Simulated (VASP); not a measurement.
# SrO (rocksalt type) (I4/mmm) in VASP: further runs

Runs on SrO (rocksalt type). Level: PBE. Tasks: electric field gradients.

Everything below comes from runs of VASP 6.6.1. Logs are shortened: lines on timing, memory, paths and dates and some standing lists are left out, and cuts for length are marked.

## (1) The cell of the first run

Symmetry: I4/mmm, No. 139, tetragonal system. Conventional cell: a = 3.749 Å, b = 3.749 Å, c = 4.987 Å, α = 90.00°, β = 90.00°, γ = 90.00°. Within 3.3 Å of Sr (site symmetry 4/mmm) lie 6 O at 2.49 to 2.65 Å. Within 3.3 Å of O (site symmetry 4/mmm) lie 6 Sr at 2.49 to 2.65 Å.

## (2) Electric field gradients, PBE (z stretched by -4 % at fixed volume)

INCAR reads:

```
SYSTEM = SrO
PREC     = Accurate       ! precision mode
ENCUT    = 520            ! plane-wave cutoff, eV
EDIFF    = 1E-8           ! SCF threshold, eV
ISMEAR   = -1             ! smearing method
SIGMA    = 0.03           ! smearing width, eV
LREAL    = .FALSE.        ! projectors in reciprocal space
LASPH    = .TRUE.         ! aspherical terms in the spheres
NELM     = 60             ! most SCF steps
ALGO     = Normal         ! electronic algorithm
ISIF     = 2              ! what is computed and relaxed
LWAVE    = .FALSE.        ! write WAVECAR
LCHARG   = .FALSE.        ! write CHGCAR
GGA      = PE             ! functional
LEFG     = .TRUE.       
NBANDS   = 15             ! bands
```

KPOINTS reads:

```
regular mesh
0
G
  13 13 13
  0 0 0
```

POSCAR reads:

```
SrO
1.0
    0.0000000000      2.6509668179      2.4935101550
    2.6509668179      0.0000000000      2.4935101550
    2.6509668179      2.6509668179      0.0000000000
Sr O
1 1
Direct
    0.0000000000      0.0000000000      0.0000000000
    0.5000000000      0.5000000000      0.5000000000
```

Potentials or basis: VASP PAW PBE potentials, release 64 (Sr_sv, O).

Launch:

```bash
$ cat potpaw_PBE.64/Sr_sv/POTCAR potpaw_PBE.64/O/POTCAR > POTCAR
$ mpirun -np 1 vasp_std > vasp.out
```

OUTCAR:

```text
SYSTEM = SrO
   PREC = Accurate
   ENCUT = 520
   EDIFF = 1E-8
   ISMEAR = -1
   LREAL = .FALSE.
   LASPH = .TRUE.
   NELM = 60
   ISIF = 2
   GGA = PE

 ion  position               nearest neighbor table
   1  0.000  0.000  0.000-   2 2.49   2 2.49   2 2.65   2 2.65   2 2.65   2 2.65
   2  0.500  0.500  0.500-   1 2.49   1 2.49   1 2.65   1 2.65   1 2.65   1 2.65

  LATTYP: Found a body centered tetragonal cell.
 ALAT       =     3.7490332273
 C/A-ratio  =     1.3302150202

  Lattice vectors:

 A1 = (   0.0000000000,  -2.6509668179,  -2.4935101550)
 A2 = (   0.0000000000,   2.6509668179,  -2.4935101550)
 A3 = (   2.6509668179,   0.0000000000,   2.4935101550)

Analysis of symmetry for initial positions (statically):
=====================================================================
 Subroutine PRICEL returns:
 Original cell was already a primitive cell.

 Routine SETGRP: Setting up the symmetry group for a
 body centered tetragonal supercell.

 Subroutine GETGRP returns: Found 16 space group operations
 (whereof 16 operations were pure point group operations)
 out of a pool of 16 trial point group operations.

The static configuration has the point symmetry D_4h.

Analysis of symmetry for dynamics (positions and initial velocities):
=====================================================================
 Subroutine PRICEL returns:
 Original cell was already a primitive cell.

 Routine SETGRP: Setting up the symmetry group for a
 body centered tetragonal supercell.

 Subroutine GETGRP returns: Found 16 space group operations
 (whereof 16 operations were pure point group operations)
 out of a pool of 16 trial point group operations.

The dynamic configuration has the point symmetry D_4h.

 Subroutine INISYM returns: Found 16 space group operations
 (whereof 16 operations are pure point group operations),
 and found     1 'primitive' translations

----------------------------------------------------------------------------------------

                                     Primitive cell

  volume of cell :      35.0469

  direct lattice vectors                    reciprocal lattice vectors
     0.000000000  2.650966818  2.493510155    -0.188610433  0.188610433  0.200520539
     2.650966818  0.000000000  2.493510155     0.188610433 -0.188610433  0.200520539
     2.650966818  2.650966818  0.000000000     0.188610433  0.188610433 -0.200520539

  length of vectors
     3.639398022  3.639398022  3.749033227     0.333700880  0.333700880  0.333700880

  position of ions in fractional coordinates (direct lattice)
     0.000000000  0.000000000  0.000000000
     0.500000000  0.500000000  0.500000000

  ion indices of the primitive-cell ions
   primitive index   ion index
                 1           1
                 2           2

----------------------------------------------------------------------------------------

 KPOINTS: regular mesh

Automatic generation of k-mesh.
 Grid dimensions read from file:
 generate k-points for:   13   13   13

 Generating k-lattice:

  Cartesian coordinates                     Fractional coordinates (reciprocal lattice)
    -0.014508495  0.014508495  0.015424657     0.076923077  0.000000000  0.000000000
     0.014508495 -0.014508495  0.015424657     0.000000000  0.076923077  0.000000000
     0.014508495  0.014508495 -0.015424657     0.000000000  0.000000000  0.076923077

  Length of vectors
     0.025669298  0.025669298  0.025669298

  Shift w.r.t. Gamma in fractional coordinates (k-lattice)
     0.000000000  0.000000000  0.000000000

 Subroutine IBZKPT returns following result:
 ===========================================

 Found    196 irreducible k-points:

 Following reciprocal coordinates:
            Coordinates               Weight
  0.000000  0.000000  0.000000      1.000000
  0.076923 -0.000000  0.000000      8.000000
  0.153846 -0.000000  0.000000      8.000000
  0.230769 -0.000000  0.000000      8.000000
  0.307692 -0.000000  0.000000      8.000000
  0.384615 -0.000000  0.000000      8.000000
[... 16 lines left out ...]
  0.384615  0.153846  0.000000      8.000000
  0.461538  0.153846  0.000000      8.000000
 [... further k-points ...]
   k-points           NKPTS =    196   k-points in BZ     NKDIM =    196   number of bands    NBANDS=     15
   number of dos      NEDOS =    301   number of ions     NIONS =      2
   total plane-waves  NPLWV =  21952
   dimension x,y,z NGX =    28 NGY =   28 NGZ =   28
   dimension x,y,z NGXF=    56 NGYF=   56 NGZF=   56
   ions per type =               1   1
   NGX,Y,Z   is equivalent  to a cutoff of  12.79, 12.79, 12.42 a.u.
   NGXF,Y,Z  is equivalent  to a cutoff of  25.58, 25.58, 24.83 a.u.
 SYSTEM =  SrO
   PREC   = accura    normal or accurate (medium, high low for compatibility)
   ISTART =      0    job   : 0-new  1-cont  2-samecut
   ICHARG =      2    charge: 1-file 2-atom 10-const
   ISPIN  =      1    spin polarized calculation?
   LNONCOLLINEAR =      F non collinear calculations
   LSORBIT =      F    spin-orbit coupling
   LASPH  =      T    aspherical Exc in radial PAW
   ENCUT  =  520.0 eV  38.22 Ry    6.18 a.u.   6.77  6.77  6.97*2*pi/ulx,y,z
   NELM   =     60;   NELMIN=  2; NELMDL= -5     # of ELM steps
   EDIFF  = 0.1E-07   stopping-criterion for ELM
   LREAL  =      F    real-space projection
   EDIFFG = 0.1E-06   stopping-criterion for IOM
   NSW    =      0    number of steps for IOM
   IBRION =     -1    ionic relax: 0-MD 1-quasi-New 2-CG
   NFREE  =      0    steps in history (QN), initial steepest desc. (CG)
   ISIF   =      2    stress and relaxation
   ISYM   =      2    0-nonsym 1-usesym 2-fastsym
   POTIM  = 0.5000    time-step for ionic-motion
   TEBEG  =    0.0;   TEEND  =   0.0 temperature during run
   PSTRESS=    0.0 pullay stress
   NELECT =      16.0000    total number of electrons
   NUPDOWN=      -1.0000    fix difference up-down
   EMIN   =  10.00;   EMAX   =-10.00  energy-range for DOS
   EFERMI =   0.00;   METHOD = LEGACY
   ISMEAR =    -1;   SIGMA  =   0.03  broadening in eV -4-tet -1-fermi 0-gaus
   EFERMI_NEDOS =   21; number of points for ismear=-14 and -15
   IALGO  =     38    algorithm
   IMIX   =      4    mixing-type and parameters
     AMIX     =   0.40;   BMIX     =  1.00
     AMIX_MAG =   1.60;   BMIX_MAG =  1.00
  volume/ion in A,a.u.               =      17.52       118.25
  Fermi-wavevector in a.u.,A,eV,Ry     =   1.260564  2.382121 21.619953  1.589022
  Thomas-Fermi vector in A             =   2.394067
   LORBIT       =      0    0 simple, 1 ext, 2 COOP (PROOUT), +10 PAW based schemes
   GGA     = PE    functional components
   LHFCALC =     F    Hartree Fock is set to
   AEXX    =    0.0000 exact exchange contribution
   IVDW    =     0    specifies the selected vdW correction
   LEPSILON=     F    determine dielectric tensor
   LRPA    =     F    only Hartree local field effects (RPA)
 non-spin polarized calculation
  energy-cutoff  :      520.00
  volume of cell :       35.05
 maximum number of plane-waves:       956
   NGX = 13   NGY = 13   NGZ = 13

 number of electron      16.0000003 magnetization

 Free energy of the ion-electron system (eV)
  ---------------------------------------------------
  ext. energy  EPLUGINS =         0.00000000
  ---------------------------------------------------
  free energy    TOTEN  =       -12.01911325 eV

  energy without entropy =      -12.01911325  energy(sigma->0) =      -12.01911325

 E-fermi :   2.3221     XC(G=0):  -9.8757

 val. band max:        1.6763887717   @ k =   0.0000   0.0000   0.0000
 cond. band min:       4.6898639344   @ k =   0.4615   0.4615   0.0000
 fundamental gap:      3.0134751628
 Fermi energy:         2.3220713675

 k-point     1 :       0.0000    0.0000    0.0000
  band No.  band energies     occupation
      1     -30.9595      2.00000
      2     -13.5381      2.00000
      3     -12.6446      2.00000
      4     -12.6446      2.00000
      5     -12.6090      2.00000
      6       1.4532      2.00000
      7       1.4533      2.00000
      8       1.6764      2.00000
      9       5.2113      0.00000
     10       7.5436      0.00000
     11       7.5436      0.00000
     12       7.9785      0.00000
     13       9.3697      0.00000
     14      10.2962      0.00000
     15      14.1169      0.00000

 k-point     2 :       0.0769   -0.0000    0.0000
  band No.  band energies     occupation
      1     -30.9526      2.00000
      2     -13.7123      2.00000
      3     -12.6518      2.00000
      4     -12.6321      2.00000
      5     -12.4650      2.00000
      6       1.2973      2.00000
      7       1.3826      2.00000
      8       1.5635      2.00000
      9       5.4875      0.00000
     10       7.5394      0.00000
     11       7.6655      0.00000
     12       8.0174      0.00000
     13       9.5160      0.00000
     14      10.4569      0.00000
     15      14.5035      0.00000

 k-point     3 :       0.1538   -0.0000    0.0000
  band No.  band energies     occupation
      1     -30.9335      2.00000
      2     -14.0513      2.00000
      3     -12.6715      2.00000
      4     -12.6385      2.00000
      5     -12.1685      2.00000
      6       0.8870      2.00000
      7       1.1969      2.00000
      8       1.3211      2.00000
      9       6.1868      0.00000
     10       7.4861      0.00000
     11       8.0178      0.00000
     12       8.2587      0.00000
     13       9.9253      0.00000
     14      10.9004      0.00000
     15      15.5104      0.00000
[... 343 lines left out ...]
 k-point    23 :       0.3846    0.1538    0.0000
  band No.  band energies     occupation
      1     -30.8482      2.00000
      2     -14.7508      2.00000
      3     -12.8270      2.00000
      4     -12.7800      2.00000
      5     -11.6230      2.00000
      6      -0.0528      2.00000
      7       0.6895      2.00000
      8       0.8667      2.00000
      9       6.7346      0.00000
     10       8.1539      0.00000
     11      10.1820      0.00000
     12      10.1939      0.00000
     13      11.5096      0.00000
     14      13.0178      0.00000
     15      17.0747      0.00000

 k-point    24 :       0.4615    0.1538    0.0000
  band No.  band energies     occupation
      1     -30.8309      2.00000
      2     -14.8440      2.00000
      3     -12.8317      2.00000
      4     -12.7969      2.00000
      5     -11.6306      2.00000
      6      -0.1489      2.00000
      7       0.5831      2.00000
      8       0.6941      2.00000
      9       7.1421      0.00000
     10       8.6516      0.00000
     11      10.4396      0.00000
     12      10.6877      0.00000
     13      12.3376      0.00000
     14      13.3892      0.00000
     15      15.9425      0.00000

 [... further k-points ...]

------------------------ aborting loop because EDIFF is reached ----------------------------------------

  FORCE on cell =-STRESS in cart. coord.  units (eV):
  Direction    XX          YY          ZZ          XY          YZ          ZX
  --------------------------------------------------------------------------------------
  -------------------------------------------------------------------------------------
  Total       -0.3260150     -0.3260150      1.4949930      0.0000000      0.0000000      0.0000000
  in kB      -14.9038475    -14.9038475     68.3439392      0.0000000      0.0000000      0.0000000
  external PRESSURE =      12.8454147 kB  Pullay stress =       0.0000000 kB

 VOLUME and BASIS-vectors are now :
 -----------------------------------------------------------------------------
  energy-cutoff  :      520.00
  volume of cell :       35.05
      direct lattice vectors                 reciprocal lattice vectors
     0.000000000  2.650966818  2.493510155    -0.188610433  0.188610433  0.200520539
     2.650966818  0.000000000  2.493510155     0.188610433 -0.188610433  0.200520539
     2.650966818  2.650966818  0.000000000     0.188610433  0.188610433 -0.200520539

 POSITION                                       TOTAL-FORCE (eV/Angst)
 -----------------------------------------------------------------------------------
      0.00000      0.00000      0.00000         0.000000      0.000000      0.000000
      2.65097      2.65097      2.49351        -0.000000     -0.000000      0.000000
 -----------------------------------------------------------------------------------
    total drift:                                0.000000      0.000000      0.000000

  FREE ENERGIE OF THE ION-ELECTRON SYSTEM (eV)
  ---------------------------------------------------
  free  energy   TOTEN  =       -12.0191132534 eV

  energy  without entropy=      -12.0191132534  energy(sigma->0) =      -12.01911325

 Electric field gradients (V/A^2)
---------------------------------------------------------------------
 ion       V_xx      V_yy      V_zz      V_xy      V_xz      V_yz
---------------------------------------------------------------------
   1      31.901    31.901   -63.803    -0.000     0.000     0.000
   2      10.532    10.532   -21.064     0.000     0.000     0.000
---------------------------------------------------------------------

 Electric field gradients after diagonalization (V/A^2)
 (convention: |V_zz| > |V_xx| > |V_yy|)
----------------------------------------------------------------------
 ion       V_xx      V_yy      V_zz     asymmetry (V_yy - V_xx)/ V_zz
----------------------------------------------------------------------
   1      31.901    31.901   -63.803       0.000
   2      10.532    10.532   -21.064       0.000
----------------------------------------------------------------------

           NMR quadrupolar parameters

 Cq : quadrupolar parameter    Cq=e*Q*V_zz/h
 eta: asymmetry parameters     (V_yy - V_xx)/ V_zz
 Q  : nuclear electric quadrupole moment in mb (millibarn)
----------------------------------------------------------------------
 ion       Cq(MHz)       eta       Q (mb)
----------------------------------------------------------------------
   1      -0.154       0.000       1.000
   2      -0.051       0.000       1.000
----------------------------------------------------------------------
```

Run time: 52 s. Hardware: 1 thread of Intel Xeon 6975P-C (Granite Rapids), shared host; peak memory 0.24 GiB.

Results:

```
Free energy                             : -12.0191 eV
Pressure                                : 1.3 GPa
Band gap on the k mesh                  : 3.01 eV (least direct gap 3.33 eV)
Largest electric field gradient by atom : Sr -63.8; O -21.1 V/Å²
```

Stress tensor (GPa, compression positive):
```
-1.49  0.00  0.00
 0.00 -1.49  0.00
 0.00  0.00  6.83
```

Levels at points of the mesh, in eV from the valence-band top:
```tsv
k point	band 6	band 7	band 8	band 9	band 10	band 11
(0.00, 0.00, 0.00)	-0.22	-0.22	0.00	3.53	5.87	5.87
```

Electric field gradients, principal values (V/Å²):
```tsv
atom	least	middle	greatest (by size)
1 Sr	31.901	31.901	-63.803
2 O	10.532	10.532	-21.064
```

Caveat: without QUAD_EFG the Cq values of the log hold for a quadrupole moment of 1 mb, not for the nuclei; an odd mesh through Γ misses points on the zone boundary, where band edges can lie.

(Continued in part 2 of 2.)
